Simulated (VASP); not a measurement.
# Ga16CuN16 (a cell with a defect) in VASP: a series of runs

Ga16CuN16 (a cell with a defect) is run at these levels: PBE; tasks: single point.

All numbers are computed with VASP 6.6.1; they aren't measurements. Logs are shortened: lines on timing, memory, paths and dates and some standing lists are left out, and cuts for length are marked.

## Step 1: The cell of the first run

The cell holds a defect, 33 atoms: a = 6.437 Å, b = 6.437 Å, c = 10.487 Å, α = 90.00°, β = 90.00°, γ = 120.00°.

## Step 2: Single point, PBE

Input file INCAR:

```
PREC = Accurate
ENCUT = 520
EDIFF = 1E-6
ISMEAR = -1
SIGMA = 0.01
LREAL = Auto
LASPH = True
NELM = 100
ALGO = Normal
ISIF = 2
LWAVE = False
LCHARG = True
GGA = PE
LELF = True
LVHAR = True
NELECT = 298.0
NBANDS = 172
```

Input file KPOINTS:

```
Automatic mesh
0
Gamma
  1 1 1
  0.25 0.25 0.25
```

Input file POSCAR:

```
Ga16CuN16
1.0
    6.4372426901      0.0000000029      0.0000000000
   -3.2186213475      5.5748156985      0.0000000000
    0.0000000000      0.0000000000     10.4870679900
Ga N Cu
16 16 1
Direct
    0.3506925036      0.1732839972      0.2573011236
    0.1665951774      0.3351215902      0.4995743801
    0.3349539512      0.1659950051      0.7463169633
    0.1705528464      0.3439189284      0.9890292947
    0.3346388640      0.6660540224      0.2519990620
    0.1661839374      0.8344461144      0.4997185636
    0.3348581879      0.6658723938      0.7411013853
    0.1710032721      0.8294067234      0.9890675736
    0.8271933266      0.1737178447      0.2575503646
    0.6660121196      0.3346393181      0.5037854203
    0.8346676515      0.1659943177      0.7460503164
    0.6662436748      0.3342680146      0.9968299728
    0.8277571153      0.6506022381      0.2572474171
    0.6655762282      0.8342640931      0.4995337977
    0.8346760690      0.6657986308      0.7463452889
    0.6567182543      0.8301468443      0.9892799602
    0.3348473083      0.1685422705      0.4407620517
    0.1733815445      0.3409430271      0.1881087716
    0.3355235683      0.1689540088      0.9354820764
    0.1673860733      0.3317297747      0.6867695436
    0.3329502457      0.6679215585      0.4386711544
    0.1717157815      0.8295926947      0.1884773660
    0.3332157213      0.6675799331      0.9302520580
    0.1674307926      0.8333490826      0.6870068228
    0.8325436221      0.1686489666      0.4409439030
    0.6685417505      0.3326667913      0.1860275045
    0.8320442263      0.1687454717      0.9348322239
    0.6678808704      0.3329445277      0.6888086161
    0.8322597048      0.6661293809      0.4407417479
    0.6596859538      0.8274489795      0.1880040923
    0.8316307789      0.6652169884      0.9355428701
    0.6690025292      0.8333454009      0.6867345822
    0.0002516636      0.0012954464      0.1259777425
```

Potentials or basis: VASP PAW PBE potentials, release 64 (Ga_d, N, Cu).

On the command line:

```console
> cat potpaw_PBE.64/Ga_d/POTCAR potpaw_PBE.64/N/POTCAR potpaw_PBE.64/Cu/POTCAR > POTCAR
> mpirun -np 1 vasp_std > vasp.out
```

OUTCAR:

```text
PREC = Accurate
   ENCUT = 520
   EDIFF = 1E-6
   ISMEAR = -1
   LREAL = Auto
   LASPH = True
   NELM = 100
   ISIF = 2
   GGA = PE
   NELECT = 298.0

 ion  position               nearest neighbor table
   1  0.351  0.173  0.257-  26 1.92  17 1.93  22 2.05  18 2.06  33 2.39
   2  0.167  0.335  0.500-  25 1.96  21 1.96  20 1.96  17 1.97
   3  0.335  0.166  0.746-  28 1.95  24 1.96  20 1.96  19 1.98
   4  0.171  0.344  0.989-  23 1.91  27 1.97  19 1.98  18 2.09  33 2.39
   5  0.335  0.666  0.252-  18 1.93  30 1.93  22 1.94  21 1.96
   6  0.166  0.834  0.500-  29 1.96  17 1.96  24 1.96  21 1.97
   7  0.335  0.666  0.741-  20 1.95  32 1.95  24 1.95  23 1.98
   8  0.171  0.829  0.989-  23 1.91  31 1.97  19 1.97  22 2.09  33 2.39
   9  0.827  0.174  0.258-  26 1.92  25 1.92  18 2.06  30 2.06  33 2.37
  10  0.666  0.335  0.504-  28 1.94  17 1.96  29 1.96  25 1.97
  11  0.835  0.166  0.746-  28 1.95  32 1.96  20 1.96  27 1.98
  12  0.666  0.334  0.997-  19 1.95  31 1.95  27 1.96  26 1.98
  13  0.828  0.651  0.257-  26 1.92  29 1.93  22 2.05  30 2.06  33 2.39
  14  0.666  0.834  0.500-  21 1.96  25 1.96  32 1.96  29 1.97
  15  0.835  0.666  0.746-  28 1.95  24 1.96  32 1.96  31 1.98
  16  0.657  0.830  0.989-  23 1.91  27 1.97  31 1.98  30 2.08  33 2.39
  17  0.335  0.169  0.441-   1 1.93  10 1.96   6 1.96   2 1.97
  18  0.173  0.341  0.188-   5 1.93  33 2.00   1 2.06   9 2.06   4 2.09
  19  0.336  0.169  0.935-  12 1.95   8 1.97   4 1.98   3 1.98
  20  0.167  0.332  0.687-   7 1.95  11 1.96   3 1.96   2 1.96
  21  0.333  0.668  0.439-   5 1.96  14 1.96   2 1.96   6 1.97
  22  0.172  0.830  0.188-   5 1.94  33 2.02   1 2.05  13 2.05   8 2.09
  23  0.333  0.668  0.930-   4 1.91  16 1.91   8 1.91   7 1.98
  24  0.167  0.833  0.687-   7 1.95   3 1.96  15 1.96   6 1.96
  25  0.833  0.169  0.441-   9 1.92   2 1.96  14 1.96  10 1.97
  26  0.669  0.333  0.186-   9 1.92   1 1.92  13 1.92  12 1.98
  27  0.832  0.169  0.935-  12 1.96   4 1.97  16 1.97  11 1.98
  28  0.668  0.333  0.689-  10 1.94  15 1.95   3 1.95  11 1.95
  29  0.832  0.666  0.441-  13 1.93   6 1.96  10 1.96  14 1.97
  30  0.660  0.827  0.188-   5 1.93  33 2.01  13 2.06   9 2.06  16 2.08
  31  0.832  0.665  0.936-  12 1.95   8 1.97  16 1.98  15 1.98
  32  0.669  0.833  0.687-   7 1.95  11 1.96  15 1.96  14 1.96
  33  0.000  0.001  0.126-  18 2.00  30 2.01  22 2.02   9 2.37   8 2.39   4 2.39   1 2.39  13 2.39
                            16 2.39

  LATTYP: Found a hexagonal cell.
 ALAT       =     6.4372426901
 C/A-ratio  =     1.6291242221

  Lattice vectors:

 A1 = (   6.4372426901,   0.0000000029,   0.0000000000)
 A2 = (  -3.2186213475,   5.5748156985,   0.0000000000)
 A3 = (   0.0000000000,   0.0000000000,  10.4870679900)

Analysis of symmetry for initial positions (statically):
=====================================================================
 Subroutine PRICEL returns:
 Original cell was already a primitive cell.

 Routine SETGRP: Setting up the symmetry group for a
 hexagonal supercell.

 Subroutine GETGRP returns: Found  1 space group operations
 (whereof  1 operations were pure point group operations)
 out of a pool of 24 trial point group operations.

The static configuration has the point symmetry C_1 .

Analysis of symmetry for dynamics (positions and initial velocities):
=====================================================================
 Subroutine PRICEL returns:
 Original cell was already a primitive cell.

 Routine SETGRP: Setting up the symmetry group for a
 hexagonal supercell.

 Subroutine GETGRP returns: Found  1 space group operations
 (whereof  1 operations were pure point group operations)
 out of a pool of 24 trial point group operations.

The dynamic configuration has the point symmetry C_1 .

 Subroutine INISYM returns: Found  1 space group operations
 (whereof  1 operations are pure point group operations),
 and found     1 'primitive' translations

----------------------------------------------------------------------------------------

                                     Primitive cell

  volume of cell :     376.3436

  direct lattice vectors                    reciprocal lattice vectors
     6.437242690  0.000000003  0.000000000     0.155346015  0.089689064  0.000000000
    -3.218621348  5.574815699  0.000000000    -0.000000000  0.179378127  0.000000000
     0.000000000  0.000000000 10.487067990     0.000000000  0.000000000  0.095355537

  length of vectors
     6.437242690  6.437242690 10.487067990     0.179378127  0.179378127  0.095355537

  position of ions in fractional coordinates (direct lattice)
     0.350692504  0.173283997  0.257301124
     0.166595177  0.335121590  0.499574380
     0.334953951  0.165995005  0.746316963
     0.170552846  0.343918928  0.989029295
     0.334638864  0.666054022  0.251999062
     0.166183937  0.834446114  0.499718564
[... 25 lines left out ...]
     0.669002529  0.833345401  0.686734582
     0.000251664  0.001295446  0.125977742

  ion indices of the primitive-cell ions
   primitive index   ion index
                 1           1
                 2           2
                 3           3
                 4           4
                 5           5
                 6           6
[... 25 lines left out ...]
                32          32
                33          33

----------------------------------------------------------------------------------------

 KPOINTS: Automatic mesh

Automatic generation of k-mesh.
 Grid dimensions read from file:
 generate k-points for:    1    1    1

 Generating k-lattice:

  Cartesian coordinates                     Fractional coordinates (reciprocal lattice)
     0.155346015  0.089689064  0.000000000     1.000000000  0.000000000  0.000000000
    -0.000000000  0.179378127  0.000000000    -0.000000000  1.000000000  0.000000000
     0.000000000  0.000000000  0.095355537     0.000000000  0.000000000  1.000000000

  Length of vectors
     0.179378127  0.179378127  0.095355537

  Shift w.r.t. Gamma in fractional coordinates (k-lattice)
     0.250000000  0.250000000  0.250000000

 Subroutine IBZKPT returns following result:
 ===========================================

 Found      6 irreducible k-points:

 Following reciprocal coordinates:
            Coordinates               Weight
  0.250000  0.250000  0.250000      2.000000
 -0.250000  0.500000  0.250000      2.000000
  0.500000  0.250000  0.250000      2.000000
 -0.250000 -0.250000  0.250000      2.000000
  0.250000  0.500000  0.250000      2.000000
  0.500000 -0.250000  0.250000      2.000000
   k-points           NKPTS =      6   k-points in BZ     NKDIM =      6   number of bands    NBANDS=    172
   number of dos      NEDOS =    301   number of ions     NIONS =     33
   total plane-waves  NPLWV = 184320
   dimension x,y,z NGX =    48 NGY =   48 NGZ =   80
   dimension x,y,z NGXF=    96 NGYF=   96 NGZF=  160
   ions per type =              16  16   1
   NGX,Y,Z   is equivalent  to a cutoff of  12.40, 12.40, 12.68 a.u.
   NGXF,Y,Z  is equivalent  to a cutoff of  24.79, 24.79, 25.36 a.u.
 SYSTEM =  unknown system
   PREC   = accura    normal or accurate (medium, high low for compatibility)
   ISTART =      0    job   : 0-new  1-cont  2-samecut
   ICHARG =      2    charge: 1-file 2-atom 10-const
   ISPIN  =      1    spin polarized calculation?
   LNONCOLLINEAR =      F non collinear calculations
   LSORBIT =      F    spin-orbit coupling
   LASPH  =      T    aspherical Exc in radial PAW
   ENCUT  =  520.0 eV  38.22 Ry    6.18 a.u.  11.97 11.97 19.50*2*pi/ulx,y,z
   NELM   =    100;   NELMIN=  2; NELMDL= -5     # of ELM steps
   EDIFF  = 0.1E-05   stopping-criterion for ELM
   LREAL  =      T    real-space projection
   EDIFFG = 0.1E-04   stopping-criterion for IOM
   NSW    =      0    number of steps for IOM
   IBRION =     -1    ionic relax: 0-MD 1-quasi-New 2-CG
   NFREE  =      0    steps in history (QN), initial steepest desc. (CG)
   ISIF   =      2    stress and relaxation
   ISYM   =      2    0-nonsym 1-usesym 2-fastsym
   POTIM  = 0.5000    time-step for ionic-motion
   TEBEG  =    0.0;   TEEND  =   0.0 temperature during run
   PSTRESS=    0.0 pullay stress
   NELECT =     298.0000    total number of electrons
   NUPDOWN=      -1.0000    fix difference up-down
   EMIN   =  10.00;   EMAX   =-10.00  energy-range for DOS
   EFERMI =   0.00;   METHOD = LEGACY
   ISMEAR =    -1;   SIGMA  =   0.01  broadening in eV -4-tet -1-fermi 0-gaus
   EFERMI_NEDOS =   21; number of points for ismear=-14 and -15
   IALGO  =     38    algorithm
   IMIX   =      4    mixing-type and parameters
     AMIX     =   0.40;   BMIX     =  1.00
     AMIX_MAG =   1.60;   BMIX_MAG =  1.00
  volume/ion in A,a.u.               =      11.40        76.96
  Fermi-wavevector in a.u.,A,eV,Ry     =   1.514556  2.862096 31.210143  2.293881
  Thomas-Fermi vector in A             =   2.624198
   LORBIT       =      0    0 simple, 1 ext, 2 COOP (PROOUT), +10 PAW based schemes
   GGA     = PE    functional components
   LHFCALC =     F    Hartree Fock is set to
   AEXX    =    0.0000 exact exchange contribution
   IVDW    =     0    specifies the selected vdW correction
   LEPSILON=     F    determine dielectric tensor
   LRPA    =     F    only Hartree local field effects (RPA)
 non-spin polarized calculation
  energy-cutoff  :      520.00
  volume of cell :      376.34
 maximum number of plane-waves:     10144
   NGX = 23   NGY = 23   NGZ = 39

 number of electron     297.9999995 magnetization

 Free energy of the ion-electron system (eV)
  ---------------------------------------------------
  ext. energy  EPLUGINS =         0.00000000
  ---------------------------------------------------
  free energy    TOTEN  =      -204.78944457 eV

  energy without entropy =     -204.78944457  energy(sigma->0) =     -204.78944457

 E-fermi :   5.6034     XC(G=0): -11.6974

 val. band max:        5.3136504509   @ k =   0.2500   0.2500   0.2500
 cond. band min:       8.9689541474   @ k =   0.2500   0.5000   0.2500
 fundamental gap:      3.6553036965
 Fermi energy:         5.6033945696

 k-point     1 :       0.2500    0.2500    0.2500
  band No.  band energies     occupation
      1     -10.2526      2.00000
      2     -10.1143      2.00000
      3      -9.9351      2.00000
      4      -9.8519      2.00000
      5      -9.7645      2.00000
      6      -9.7195      2.00000
[... 973 lines left out ...]
    160      11.1491      0.00000
    161      11.2747      0.00000
 [bands above 161 left out]

------------------------ aborting loop because EDIFF is reached ----------------------------------------

  FORCE on cell =-STRESS in cart. coord.  units (eV):
  Direction    XX          YY          ZZ          XY          YZ          ZX
  --------------------------------------------------------------------------------------
  -------------------------------------------------------------------------------------
  Total       -1.4178677     -1.3600489      4.4951423      0.0854152      0.0248015      0.0212651
  in kB       -6.0361749     -5.7900275     19.1368100      0.3636314      0.1055853      0.0905303
  external PRESSURE =       2.4368692 kB  Pullay stress =       0.0000000 kB

 VOLUME and BASIS-vectors are now :
 -----------------------------------------------------------------------------
  energy-cutoff  :      520.00
  volume of cell :      376.34
      direct lattice vectors                 reciprocal lattice vectors
     6.437242690  0.000000003  0.000000000     0.155346015  0.089689064  0.000000000
    -3.218621348  5.574815699  0.000000000    -0.000000000  0.179378127  0.000000000
     0.000000000  0.000000000 10.487067990     0.000000000  0.000000000  0.095355537

 POSITION                                       TOTAL-FORCE (eV/Angst)
 -----------------------------------------------------------------------------------
      1.69976      0.96603      2.69833        -0.026192      0.048538      0.016021
     -0.00622      1.86824      5.23907         0.055816     -0.023373     -0.001732
      1.62190      0.92539      7.82668        -0.051777      0.032843      0.006594
     -0.00905      1.91728     10.37202         0.086577      0.015061     -0.005946
      0.01038      3.71313      2.64273        -0.032771      0.017069      0.007068
     -1.61600      4.65188      5.24058         0.053567     -0.024636      0.004205
[... 25 lines left out ...]
      1.62431      4.64575      7.20183        -0.004244     -0.002509      0.009113
     -0.00255      0.00722      1.32114         0.051444     -0.049938     -0.021995
 -----------------------------------------------------------------------------------
    total drift:                                0.006193     -0.006738     -0.014269

  FREE ENERGIE OF THE ION-ELECTRON SYSTEM (eV)
  ---------------------------------------------------
  free  energy   TOTEN  =      -204.7894445667 eV

  energy  without entropy=     -204.7894445667  energy(sigma->0) =     -204.78944457
```

Run time: 31 min. Hardware: 1 thread of AMD EPYC 7R43 (Zen 3), shared host; peak memory 0.53 GiB.

What came out:

- Free energy: -204.7894 eV
- Largest force: 0.088 eV/Å

Forces on the atoms (eV/Å):
```
Ga  -0.026  0.049  0.016
Ga   0.056 -0.023 -0.002
Ga  -0.052  0.033  0.007
Ga   0.087  0.015 -0.006
Ga  -0.033  0.017  0.007
Ga   0.054 -0.025  0.004
Ga  -0.047  0.031 -0.005
Ga   0.050 -0.020 -0.012
Ga  -0.055  0.030  0.013
Ga   0.061 -0.017  0.008
Ga  -0.047  0.027 -0.025
Ga   0.040 -0.011 -0.006
Ga  -0.050 -0.006  0.016
Ga   0.059 -0.024  0.000
Ga  -0.050  0.032  0.008
Ga   0.038 -0.072 -0.017
N   -0.012 -0.008 -0.002
N   -0.072  0.030  0.020
N   -0.005 -0.031 -0.017
N    0.003  0.003  0.009
N    0.009 -0.011 -0.002
N    0.025 -0.029 -0.044
N   -0.014  0.004  0.009
N   -0.008 -0.001 -0.011
N   -0.014 -0.013 -0.008
N   -0.008  0.001  0.002
N   -0.022  0.003  0.052
N    0.002 -0.005 -0.004
N   -0.001 -0.001 -0.004
N   -0.035  0.064  0.028
N    0.024  0.010 -0.020
N   -0.004 -0.003  0.009
Cu   0.051 -0.050 -0.022
```

Caveat: the k points lie up to 0.56 Å⁻¹ apart; the cell carries a net charge on a neutralising background, which shifts energy and pressure; the cell is charged against a uniform background, so pressure and absolute levels hang on convention.

[end of part 1 of 2]
